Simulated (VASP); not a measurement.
# HCl in VASP: single point with PBE+D3(BJ)

Aim: the single point of HCl with PBE+D3(BJ).

Program: VASP 6.6.1. These are calculated values, not measurements. Logs are shortened: lines on timing, memory, paths and dates and some standing lists are left out, and cuts for length are marked.

## 1. The cell of the first run

The cell holds a disordered packing, 16 atoms: a = 7.256 Å, b = 7.256 Å, c = 7.256 Å, α = 90.00°, β = 90.00°, γ = 90.00°.

## 2. Single point, PBE+D3(BJ)

INCAR reads:

```
SYSTEM = HCl
  PREC = Accurate
  ENCUT = 400
  EDIFF = 1E-6
  ISMEAR = -1
  SIGMA = 0.05
  LREAL = .FALSE.
  LASPH = .TRUE.
  NELM = 120
  ALGO = Normal
  ISIF = 2
  LWAVE = .FALSE.
  LCHARG = .FALSE.
  GGA = PE
  IVDW = 12
  NBANDS = 46
  GGA_COMPAT = .FALSE.
```

KPOINTS reads:

```
regular mesh
0
G
  1 1 1
  0 0 0
```

POSCAR reads:

```
HCl
1.0
    7.2562630000      0.0000000000      0.0000000000
    0.0000000000      7.2562630000      0.0000000000
    0.0000000000      0.0000000000      7.2562630000
Cl H
8 8
Direct
    0.9002981287      0.6648463541      0.8753679408
    0.4690293061      0.5476786054      0.1052332309
    0.2271417119      0.0372367981      0.2590038426
    0.2126025476      0.1790039859      0.7382312356
    0.6626000188      0.4334186895      0.5939420884
    0.7568496346      0.7761295311      0.3743938168
    0.8888597340      0.2657979734      0.2129057340
    0.6170531581     -0.0476967276      0.9411180383
    0.9445082131      0.6279127424      0.6983622286
    0.5654563513      0.7033096788      0.1177741215
    0.1282891758     -0.0879791705      0.3333120644
    0.2175224354      0.3298529836      0.8332250361
    0.6865517416      0.3319201633      0.4479991974
    0.8519812471      0.9165599428      0.4274238682
    0.9626442702      0.0957517664      0.2151934129
    0.6259420310      0.0684512124      1.0678775011
```

Potentials or basis: VASP PAW PBE potentials, release 64 (Cl, H).

Launch:

```bash
cat potpaw_PBE.64/Cl/POTCAR potpaw_PBE.64/H/POTCAR > POTCAR
mpirun -np 1 vasp_gam > vasp.out
```

OUTCAR:

```text
SYSTEM = HCl
   PREC = Accurate
   ENCUT = 400
   EDIFF = 1E-6
   ISMEAR = -1
   LREAL = .FALSE.
   LASPH = .TRUE.
   NELM = 120
   ISIF = 2
   GGA = PE
   IVDW = 12
 IVDW          = 12

 ion  position               nearest neighbor table
   1  0.900  0.665  0.875-   9 1.35
   2  0.469  0.548  0.105-  10 1.33
   3  0.227  0.037  0.259-  11 1.28
   4  0.213  0.179  0.738-  12 1.29
   5  0.663  0.433  0.594-  13 1.30
   6  0.757  0.776  0.374-  14 1.29
[... 8 lines left out ...]
  15  0.963  0.096  0.215-   7 1.35
  16  0.626  0.068  0.068-   8 1.25

  LATTYP: Found a simple cubic cell.
 ALAT       =     7.2562630000

  Lattice vectors:

 A1 = (   7.2562630000,   0.0000000000,   0.0000000000)
 A2 = (   0.0000000000,   7.2562630000,   0.0000000000)
 A3 = (   0.0000000000,   0.0000000000,   7.2562630000)

Analysis of symmetry for initial positions (statically):
=====================================================================
 Subroutine PRICEL returns:
 Original cell was already a primitive cell.

 Routine SETGRP: Setting up the symmetry group for a
 simple cubic supercell.

 Subroutine GETGRP returns: Found  1 space group operations
 (whereof  1 operations were pure point group operations)
 out of a pool of 48 trial point group operations.

The static configuration has the point symmetry C_1 .

Analysis of symmetry for dynamics (positions and initial velocities):
=====================================================================
 Subroutine PRICEL returns:
 Original cell was already a primitive cell.

 Routine SETGRP: Setting up the symmetry group for a
 simple cubic supercell.

 Subroutine GETGRP returns: Found  1 space group operations
 (whereof  1 operations were pure point group operations)
 out of a pool of 48 trial point group operations.

The dynamic configuration has the point symmetry C_1 .

 Subroutine INISYM returns: Found  1 space group operations
 (whereof  1 operations are pure point group operations),
 and found     1 'primitive' translations

----------------------------------------------------------------------------------------

                                     Primitive cell

  volume of cell :     382.0666

  direct lattice vectors                    reciprocal lattice vectors
     7.256263000  0.000000000  0.000000000     0.137811984  0.000000000  0.000000000
[... 95 lines left out ...]
   NFREE  =      0    steps in history (QN), initial steepest desc. (CG)
   ISIF   =      2    stress and relaxation
   ISYM   =      2    0-nonsym 1-usesym 2-fastsym
   POTIM  = 0.5000    time-step for ionic-motion
   TEBEG  =    0.0;   TEEND  =   0.0 temperature during run
   PSTRESS=    0.0 pullay stress
   NELECT =      64.0000    total number of electrons
   NUPDOWN=      -1.0000    fix difference up-down
   EMIN   =  10.00;   EMAX   =-10.00  energy-range for DOS
   EFERMI =   0.00;   METHOD = LEGACY
   ISMEAR =    -1;   SIGMA  =   0.05  broadening in eV -4-tet -1-fermi 0-gaus
   EFERMI_NEDOS =   21; number of points for ismear=-14 and -15
   IALGO  =     38    algorithm
   IMIX   =      4    mixing-type and parameters
     AMIX     =   0.40;   BMIX     =  1.00
     AMIX_MAG =   1.60;   BMIX_MAG =  1.00
  volume/ion in A,a.u.               =      23.88       161.14
  Fermi-wavevector in a.u.,A,eV,Ry     =   0.902447  1.705378 11.080734  0.814411
  Thomas-Fermi vector in A             =   2.025652
   LORBIT       =      0    0 simple, 1 ext, 2 COOP (PROOUT), +10 PAW based schemes
   GGA     = PE    functional components
   LHFCALC =     F    Hartree Fock is set to
   AEXX    =    0.0000 exact exchange contribution
   IVDW    =    12    specifies the selected vdW correction
   LEPSILON=     F    determine dielectric tensor
   LRPA    =     F    only Hartree local field effects (RPA)
 non-spin polarized calculation
  energy-cutoff  :      400.00
  volume of cell :      382.07
 maximum number of plane-waves:      3490
 NGX is ok and might be reduce to    48

 number of electron      63.9999998 magnetization

 Free energy of the ion-electron system (eV)
  ---------------------------------------------------
  ext. energy  EPLUGINS =         0.00000000
  ---------------------------------------------------
  free energy    TOTEN  =       -47.65984999 eV

  energy without entropy =      -47.65984999  energy(sigma->0) =      -47.65984999

 E-fermi :  -1.6172     XC(G=0):  -6.2945

 val. band max:       -2.8618006445   @ k =   0.0000   0.0000   0.0000
 cond. band min:       1.6369464902   @ k =   0.0000   0.0000   0.0000
 fundamental gap:      4.4987471347
 Fermi energy:        -1.6171694916

 k-point     1 :       0.0000    0.0000    0.0000
  band No.  band energies     occupation
      1     -18.0716      2.00000
      2     -17.7056      2.00000
      3     -17.2355      2.00000
      4     -16.9624      2.00000
      5     -16.7037      2.00000
      6     -16.6510      2.00000
[... 36 lines left out ...]
     43       5.6825      0.00000
     44       6.0657      0.00000
 [bands above 44 left out]

------------------------ aborting loop because EDIFF is reached ----------------------------------------

 Edisp (eV)   -1.08840

 E8    (eV) :    -0.3284

  FORCE on cell =-STRESS in cart. coord.  units (eV):
  Direction    XX          YY          ZZ          XY          YZ          ZX
  --------------------------------------------------------------------------------------
  -------------------------------------------------------------------------------------
  Total       3.66020     3.45590     1.17090    -1.87044    -0.57930     0.52569
  in kB      15.34889    14.49215     4.91011    -7.84358    -2.42926     2.20445
  external pressure =       11.58 kB  Pullay stress =        0.00 kB

 VOLUME and BASIS-vectors are now :
 -----------------------------------------------------------------------------
  energy-cutoff  :      400.00
  volume of cell :      382.07
      direct lattice vectors                 reciprocal lattice vectors
     7.256263000  0.000000000  0.000000000     0.137811984  0.000000000  0.000000000
     0.000000000  7.256263000  0.000000000     0.000000000  0.137811984  0.000000000
     0.000000000  0.000000000  7.256263000     0.000000000  0.000000000  0.137811984

 POSITION                                       TOTAL-FORCE (eV/Angst)
 -----------------------------------------------------------------------------------
      6.53280      4.82430      6.35190         1.172748     -0.527485     -1.513935
      3.40340      3.97410      0.76360         0.114059      0.300963      0.200746
      1.64820      0.27020      1.87940         1.026457     -0.533862     -0.017270
      1.54270      1.29890      5.35680        -0.072991      0.261490      0.104516
      4.80800      3.14500      4.30980        -0.362827     -0.759507      0.086039
      5.49190      5.63180      2.71670         0.457335      0.479946      0.148108
[... 8 lines left out ...]
      6.98520      0.69480      1.56150        -0.413304      1.288117     -0.246288
      4.54200      0.49670      0.49254         0.051671      1.062521      0.883895
 -----------------------------------------------------------------------------------
    total drift:                               -0.000747     -0.000091     -0.001061

  FREE ENERGIE OF THE ION-ELECTRON SYSTEM (eV)
  ---------------------------------------------------
  free  energy   TOTEN  =       -48.7482474394 eV

  energy  without entropy=      -48.7482474393  energy(sigma->0) =      -48.74824744
```

It took 23 s on 1 thread of Intel Xeon 8481C, shared host; peak memory 0.3 GiB.

Results:

| Quantity | Value |
| --- | --- |
| Free energy | -48.7482 eV |
| Pressure | 1.2 GPa |
| Largest force | 1.986 eV/Å |
| Dispersion energy per atom | -0.068 eV |

Forces in eV/Å, atoms in the order of the input:
```
Cl   1.173 -0.527 -1.514
Cl   0.114  0.301  0.201
Cl   1.026 -0.534 -0.017
Cl  -0.073  0.261  0.105
Cl  -0.363 -0.760  0.086
Cl   0.457  0.480  0.148
Cl  -0.495 -0.459 -0.224
Cl  -0.363 -0.323 -0.933
H   -0.385  0.164  1.512
H   -0.572 -0.614 -0.317
H    0.110 -0.485  0.212
H   -0.030 -0.124 -0.086
H   -0.029  0.126  0.142
H   -0.209  0.142  0.049
H   -0.413  1.288 -0.246
H    0.052  1.063  0.884
```

Caveat: the k points lie up to 0.87 Å⁻¹ apart, too coarse for converged energies, forces and pressures; the atoms stand as in a frame of molecular dynamics.
